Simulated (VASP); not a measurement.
Here is a VASP 6.6.1 calculation.

INCAR

```
PREC = Accurate
ENCUT = 450
EDIFF = 1E-7
ISMEAR = -1
SIGMA = 0.05
LREAL = Auto
LASPH = True
NELM = 120
ALGO = Normal
ISIF = 2
LWAVE = False
LCHARG = False
GGA = PS
IBRION = 2
NSW = 100
EDIFFG = -0.03
ISYM = -1
GGA_COMPAT = False
NELMIN = 4
KPAR = 1
```

Contents of KPOINTS:

```
explicit points
1
Reciprocal
  0.25000000   0.25000000   0.25000000 1
```

File POSCAR:

```
Mg32S31
1.0
   10.3639610000      0.0000000000      0.0000000000
    0.0000000000     10.3639610000      0.0000000000
    0.0000000000      0.0000000000     10.3639610000
S Mg
31 32
Direct
    0.2482380000      0.0003250000      0.9978280000
    0.2473230000      0.9994600000      0.5034590000
    0.2502440000      0.4997240000      0.0022880000
    0.7501320000      0.0018130000      0.0012570000
    0.7484670000      0.0015010000      0.5043220000
    0.7538810000      0.4988180000      0.0002690000
    0.7539810000      0.5029160000      0.5021660000
    0.9991350000      0.2506700000      0.0023370000
    0.0020490000      0.2485750000      0.5000290000
    0.0014180000      0.7508750000      0.9984880000
    0.0047030000      0.7499470000      0.5004180000
    0.4961210000      0.2507710000      0.0009660000
    0.4975240000      0.2500920000      0.4990940000
    0.5001190000      0.7497960000      0.9986680000
    0.5013290000      0.7510580000      0.4972400000
    0.9999950000      0.0012760000      0.2487370000
    0.9998920000      0.9999380000      0.7494160000
    0.9991700000      0.5044810000      0.2507420000
    0.9996370000      0.5015910000      0.7493010000
    0.4980500000      0.0016760000      0.2522550000
    0.5016720000      0.9971150000      0.7521990000
    0.5005440000      0.5017250000      0.2475790000
    0.4987180000      0.5000740000      0.7510480000
    0.2501360000      0.2500690000      0.2463190000
    0.2522560000      0.2521180000      0.7512000000
    0.2488900000      0.7482920000      0.2503080000
    0.2488140000      0.7516400000      0.7483770000
    0.7499090000      0.2522760000      0.2511970000
    0.7498320000      0.2493690000      0.7496350000
    0.7551720000      0.7495260000      0.2473450000
    0.7474910000      0.7508020000      0.7519280000
    0.0027020000      0.0004890000      0.0016340000
    0.0017450000      0.0007970000      0.4971700000
    0.0021350000      0.4994150000      0.0001050000
    0.9993010000      0.5001700000      0.5006370000
    0.5005360000      0.9990200000      0.0018040000
    0.5028570000      0.9990560000      0.5007250000
    0.5011630000      0.4995140000      0.9993760000
    0.5000640000      0.5009880000      0.4993980000
    0.2491480000      0.2465020000      0.0000030000
    0.2477000000      0.2499900000      0.5008990000
    0.2507550000      0.7519260000      0.0019200000
    0.2518300000      0.7516080000      0.4993680000
    0.7495470000      0.2487440000      0.9990490000
    0.7480840000      0.2519260000      0.5000780000
    0.7524830000      0.7500580000      0.9996920000
    0.7491450000      0.7458910000      0.4974960000
    0.2494300000      0.9975560000      0.2542150000
    0.2500230000      0.0035580000      0.7473270000
    0.2481080000      0.5027750000      0.2500590000
    0.2507240000      0.4995790000      0.7528120000
    0.7475630000      0.0014900000      0.2481000000
    0.7529840000      0.0027150000      0.7515100000
    0.7498210000      0.5022760000      0.2491640000
    0.7479000000      0.4990790000      0.7477230000
    0.9998290000      0.2498260000      0.2493530000
    0.0010330000      0.2501920000      0.7491630000
    0.9976530000      0.7501170000      0.2473470000
    0.9990450000      0.7484620000      0.7484450000
    0.5002370000      0.2520680000      0.2507320000
    0.5007620000      0.2504160000      0.7491930000
    0.4996010000      0.7526270000      0.2499960000
    0.4978190000      0.7536220000      0.7490320000
```

Potentials or basis: VASP PAW PBE potentials, release 64 (S, Mg).

Command:

```console
$ cat potpaw_PBE.64/S/POTCAR potpaw_PBE.64/Mg/POTCAR > POTCAR
$ mpirun -np 4 vasp_std > vasp.out
```

Question: Estimate the band gap on the k mesh.

Answer: 1.86 eV.

Question: What does it give for the energy gained by relaxing?

Answer: 4.4 meV/atom.

The path:
```
step  energy change (eV)  largest force (eV/Å)  pressure (GPa)
   1              0.0000                0.4626           -0.38
   2             -0.1439                0.3010           -0.46
   3             -0.2290                0.1511           -0.54
   4             -0.2520                0.1187           -0.56
   5             -0.2694                0.0783           -0.60
   6             -0.2745                0.0387           -0.61
   7             -0.2759                0.0245           -0.61
```

Caveat: the PAW data sets were made with another functional, which shifts forces and pressure a little.

Run time: the PBEsol relaxation behind this (63 atoms in its input) took 12 min of wall time on 4 MPI ranks of Intel Xeon Platinum 8259CL (Skylake/Cascade Lake). The host was shared with other jobs.
